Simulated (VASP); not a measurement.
**CaF2: single point with PBE**

CaF2:

```xyz
3
Lattice="3.7496 0.0000 0.0000 0.0000 3.7496 0.0000 0.0000 0.0000 3.0229" Properties=species:S:1:pos:R:3 pbc="T T T"
Ca    0.0000    0.0000    1.5114
F     0.0000    1.8748    0.0000
F     1.8748    0.0000    0.0000
```

```
Program                : VASP 6.6.1
Task                   : single point
Functional             : PBE
Potentials or basis    : VASP PAW PBE potentials, release 64 (Ca_sv, F)
Cutoff                 : 600 eV
k mesh                 : 4 × 4 × 6
Occupations            : gaussian, width 0.01 eV
Spin                   : no spin polarisation
Dipole correction      : no
Further INCAR settings : ALGO = Normal; EDIFF = 1e-06; NBANDS = 19
```

```json
{
  "Pressure": "-0.1 GPa",
  "Band gap on the k mesh": "5.15 eV, indirect (least direct gap 5.74 eV)"
}
```

Levels at points of the mesh, in eV from the valence-band top:
| k point | band 9 | band 10 | band 11 | band 12 | band 13 | band 14 | band 15 | band 16 |
| --- | --- | --- | --- | --- | --- | --- | --- | --- |
| (0.00, 0.00, 0.00) | -1.45 | -1.07 | -0.59 | -0.59 | 5.15 | 6.48 | 7.59 | 8.27 |
| (0.50, 0.00, 0.00) | -1.61 | -1.55 | -1.39 | -1.25 | 6.29 | 7.83 | 8.28 | 9.09 |
| (0.50, 0.50, 0.00) | -1.59 | -1.59 | -1.11 | -0.08 | 7.13 | 7.71 | 9.87 | 10.04 |
| (0.00, 0.00, 0.50) | -2.97 | -2.51 | -0.54 | -0.54 | 8.56 | 8.79 | 9.41 | 9.72 |
| (0.50, 0.00, 0.50) | -2.19 | -1.79 | -1.34 | -1.08 | 8.03 | 8.10 | 9.17 | 9.51 |
| (0.50, 0.50, 0.50) | -2.12 | -2.12 | -0.82 | 0.00 | 6.43 | 7.78 | 7.78 | 9.05 |

Wall time 17 s on 1 thread of Intel Xeon 6975P-C, on a shared host, peak memory 0.16 GiB.

A k mesh can miss the band edges. A hybrid or GW would open this gap; PBE tends to underestimate it.
